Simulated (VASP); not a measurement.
# Zr3Sb4 (P-4m2) in VASP: notebook, part 2 of 2

VASP 6.6.1. The steps go on from the part before.

## 3. Relaxation of cell and atoms, PBE (atoms taken out)

Input file INCAR:

```
SYSTEM = Zr3Sb4
ALGO = Normal ; EDIFF = 1E-7
EDIFFG = -0.04 ; ENCUT = 500
GGA = PE ; GGA_COMPAT = .False.
IBRION = 2 ; ISIF = 3
ISMEAR = 0 ; LASPH = .True.
LCHARG = .False. ; LREAL = .False.
LWAVE = .False. ; NELM = 120
NELMIN = 4 ; NSW = 90
PREC = Accurate ; SIGMA = 0.1
```

Input file KPOINTS:

```
k-points
0
Gamma
  4 4 2
  0 0 0
```

Input file POSCAR:

```
Zr3Sb4
1.0
    4.0834686900      0.0000000000      0.0000000000
    0.0000000000      4.0834686900      0.0000000000
    0.0000000000      0.0000000000     11.5497935900
Zr Sb
3 4
Direct
    0.0000000000      0.0000000000      0.7500000000
    0.5000000000      0.5000000000      0.5000000000
    0.0000000000      0.0000000000      0.2500000000
    0.5000000000      0.0000000000      0.6250000000
    0.0000000000      0.5000000000      0.3750000000
    0.5000000000      0.0000000000      0.1250000000
    0.0000000000      0.5000000000      0.8750000000
```

Potentials or basis: VASP PAW PBE potentials, release 64 (Zr_sv, Sb_d_GW).

The run is started by

```bash
cat potpaw_PBE.64/Zr_sv/POTCAR potpaw_PBE.64/Sb_d_GW/POTCAR > POTCAR
mpirun -np 1 vasp_std > vasp.out
```

OUTCAR:

```text
SYSTEM = Zr3Sb4
   EDIFF = 1E-7
   EDIFFG = -0.04
   ENCUT = 500
   GGA = PE
   IBRION = 2
   ISIF = 3
   ISMEAR = 0
   LASPH = .True.
   LREAL = .False.
   NELM = 120
   NELMIN = 4
   NSW = 90
   PREC = Accurate

 ion  position               nearest neighbor table
   1  0.000  0.000  0.750-   4 2.50   7 2.50   7 2.50   4 2.50
   2  0.500  0.500  0.500-   4 2.50   5 2.50   4 2.50   5 2.50
   3  0.000  0.000  0.250-   5 2.50   6 2.50   5 2.50   6 2.50
   4  0.500  0.000  0.625-   1 2.50   2 2.50   2 2.50   1 2.50
   5  0.000  0.500  0.375-   2 2.50   3 2.50   3 2.50   2 2.50
   6  0.500  0.000  0.125-   3 2.50   3 2.50
   7  0.000  0.500  0.875-   1 2.50   1 2.50

  LATTYP: Found a simple tetragonal cell.
 ALAT       =     4.0834686900
 C/A-ratio  =     2.8284271209

  Lattice vectors:

 A1 = (   4.0834686900,   0.0000000000,   0.0000000000)
[... 177 lines left out ...]

 E-fermi :   5.8203     XC(G=0): -10.0034

 val. band max:        5.8113724121   @ k =   0.5000   0.2500   0.0000
 cond. band min:       5.8241564419   @ k =   0.2500   0.2500   0.0000
 fundamental gap:      0.0127840299
 Fermi energy:         5.8202585641
[... 1564 lines left out ...]
     56       6.6887      0.00000
     57       7.1763      0.00000

[... ionic steps 4 to 26 ...]

--------------------------------------- Ionic step       27  -------------------------------------------

 number of electron      96.0000035 magnetization

------------------------ aborting loop because EDIFF is reached ----------------------------------------
[... 77 lines left out ...]
--------------------------------------- Ionic step       29  -------------------------------------------

 number of electron      96.0000035 magnetization

 Free energy of the ion-electron system (eV)
  ---------------------------------------------------
  ext. energy  EPLUGINS =         0.00000000
  ---------------------------------------------------
  free energy    TOTEN  =       -40.62615011 eV

  energy without entropy =      -40.59690027  energy(sigma->0) =      -40.61152519

 E-fermi :   4.3600     XC(G=0):  -9.2208

 val. band max:        4.2610621304   @ k =   0.2500   0.0000   0.5000
 cond. band min:       4.3764314658   @ k =   0.2500   0.0000   0.5000
 fundamental gap:      0.1153693354
 Fermi energy:         4.3599651992
[... 752 lines left out ...]
  FREE ENERGIE OF THE ION-ELECTRON SYSTEM (eV)
  ---------------------------------------------------
  free  energy   TOTEN  =       -40.6261501118 eV

  energy  without entropy=      -40.5969002680  energy(sigma->0) =      -40.61152519

 reached required accuracy - stopping structural energy minimisation
```

Wall time 55 min (1 thread of Intel Xeon 6975P-C (Granite Rapids), shared host); peak memory 0.34 GiB.

Results:

| Quantity | Value |
| --- | --- |
| Free energy | -40.6262 eV |
| Relaxed volume | 33.84 Å³/atom |
| Relaxed cell | a = 4.039 Å, b = 4.039 Å, c = 14.520 Å, α = 90.00°, β = 90.00°, γ = 90.00° |
| Space group after relaxing (to 0.1 Å) | P-4m2 (No. 115) |
| Energy gained by relaxing | 920.6 meV/atom |
| Ionic steps | 29 |
| Pressure after relaxing | -0.1 GPa |
| Largest force after relaxing | 0.039 eV/Å |
| Band gap on the k mesh | zero (bands 48 and 49 overlap by 0.24 eV) |

Forces in eV/Å, atoms in the order of the input:
```
Zr   0.000  0.000  0.013
Zr   0.000  0.000  0.000
Zr   0.000  0.000 -0.013
Sb   0.000  0.000  0.039
Sb   0.000  0.000 -0.039
Sb   0.000  0.000  0.022
Sb   0.000  0.000 -0.022
```

Step by step:
```csv
step,energy change (eV),largest force (eV/Å),pressure (GPa),volume (Å³)
1,0.0000,3.9297,31.59,192.59
2,-1.4960,1.9168,-8.17,386.83
3,-5.9932,1.0471,-0.87,272.36
4,-6.0068,1.0547,-0.28,268.96
5,-6.0085,1.0583,0.04,267.26
6,-6.1002,0.6407,-0.02,268.26
7,-6.1506,0.3366,0.00,269.60
8,-6.1512,0.3677,0.01,269.76
9,-6.1655,0.2349,-0.08,270.07
10,-6.1767,0.1550,-0.23,270.60
11,-6.1769,0.1648,-0.24,270.67
12,-6.1850,0.2876,0.22,267.15
13,-6.1866,0.3775,0.54,264.72
14,-6.1891,0.3887,0.57,264.35
15,-6.1969,0.4165,0.62,263.24
16,-6.2145,0.4551,0.72,261.01
17,-6.2523,0.4635,0.91,256.51
18,-6.3050,0.5460,1.22,247.39
19,-6.2430,1.2709,1.77,228.70
20,-6.3144,0.7255,1.31,242.27
21,-6.3266,0.7317,1.13,241.77
22,-6.3534,0.7427,0.58,240.20
23,-6.3522,0.9597,-0.49,236.84
24,-6.3625,0.8108,0.08,238.73
25,-6.3793,0.7239,0.01,238.66
26,-6.4176,0.4688,-0.18,238.45
27,-6.4411,0.0961,-0.47,238.01
28,-6.4420,0.0909,-0.44,238.08
29,-6.4445,0.0392,-0.14,236.85
```

Final structure:
```cif
data_structure
_symmetry_space_group_name_H-M 'P 1'
_symmetry_Int_Tables_number 1
_cell_length_a 4.0388
_cell_length_b 4.0388
_cell_length_c 14.5203
_cell_angle_alpha 90.000
_cell_angle_beta 90.000
_cell_angle_gamma 90.000
_cell_volume 236.85
loop_
_atom_site_label
_atom_site_type_symbol
_atom_site_fract_x
_atom_site_fract_y
_atom_site_fract_z
_atom_site_occupancy
Zr1 Zr 0.00000 0.00000 0.77676 1
Zr2 Zr 0.50000 0.50000 0.50000 1
Zr3 Zr 0.00000 0.00000 0.22324 1
Sb1 Sb 0.50000 0.00000 0.63531 1
Sb2 Sb 0.00000 0.50000 0.36469 1
Sb3 Sb 0.50000 0.00000 0.08971 1
Sb4 Sb 0.00000 0.50000 0.91029 1
```

Levels at points of the mesh, in eV from the Fermi level:
```
           k point  band 46  band 47  band 48  band 49  band 50  band 51
(0.00, 0.00, 0.00)    -0.65    -0.45    -0.45     0.48     0.78     0.78
(0.50, 0.00, 0.00)    -0.62    -0.48     0.26     0.32     0.51     0.71
(0.50, 0.50, 0.00)    -0.95    -0.81    -0.81     0.05     0.05     0.40
(0.00, 0.00, 0.50)    -0.64    -0.60    -0.60     0.65     0.90     0.96
(0.50, 0.00, 0.50)    -0.62    -0.48     0.26     0.31     0.47     0.71
(0.50, 0.50, 0.50)    -1.38    -0.80    -0.80     0.02     0.02     0.59
```

Caveat: the k points lie up to 0.39 Å⁻¹ apart in the final cell; the cell differs from its parent crystal (atoms taken out); the volume moved by over 15 % at a fixed basis, so the end points are rough; spin-orbit coupling is left out, which moves the levels of the heavy elements.

The gap in the log of VASP goes by the Fermi energy; the results here count the filled bands.